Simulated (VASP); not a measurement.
Write the native input for VASP 6.6.1 that does the following.

```yaml
Task: single point
Functional: PBEsol
Potentials_or_basis: VASP PAW PBE potentials, release 64 (Cs_sv, Br)
Cutoff: 500 eV
k_mesh: 4 × 4 × 4
Occupations: gaussian, width 0.01 eV
Spin: no spin polarisation
Dipole_correction: no
Further_INCAR_settings: ALGO = Normal; EDIFF = 1e-06; NBANDS = 15
```

The structure of CsBr lies in POSCAR:

```
CsBr
1.0
    4.2860000000      0.0000000000      0.0000000000
    0.0000000000      4.2860000000      0.0000000000
    0.0000000000      0.0000000000      4.2860000000
Cs Br
1 1
Direct
    0.0000000000      0.0000000000      0.0000000000
    0.5000000000      0.5000000000      0.5000000000
```

These files were run (other wordings do the same):

INCAR

```
PREC = Accurate
ENCUT = 500
EDIFF = 1E-6
ISMEAR = 0
SIGMA = 0.01
LREAL = F
LASPH = T
NELM = 120
ALGO = Normal
ISIF = 2
LWAVE = F
LCHARG = F
GGA = PS
NBANDS = 15
GGA_COMPAT = F
```

KPOINTS

```
regular mesh
0
Gamma
  4 4 4
```

Potentials or basis: VASP PAW PBE potentials, release 64 (Cs_sv, Br).

Run with:

```console
$ cat potpaw_PBE.64/Cs_sv/POTCAR potpaw_PBE.64/Br/POTCAR > POTCAR
$ mpirun -np 1 vasp_std > vasp.out
```

It gave:

```json
{
  "Pressure": "-0.4 GPa",
  "Band gap on the k mesh": "4.33 eV, direct"
}
```

Caveat: the PAW data sets were made with another functional, which shifts forces and pressure a little; spin-orbit coupling is left out, which moves the levels of the heavy elements.

It took 7.3 s on 1 thread of Intel(R) Xeon(R) Platinum 8124M CPU @ 3.00GHz (Skylake/Cascade Lake), with other jobs on the host, peak memory 0.17 GiB.
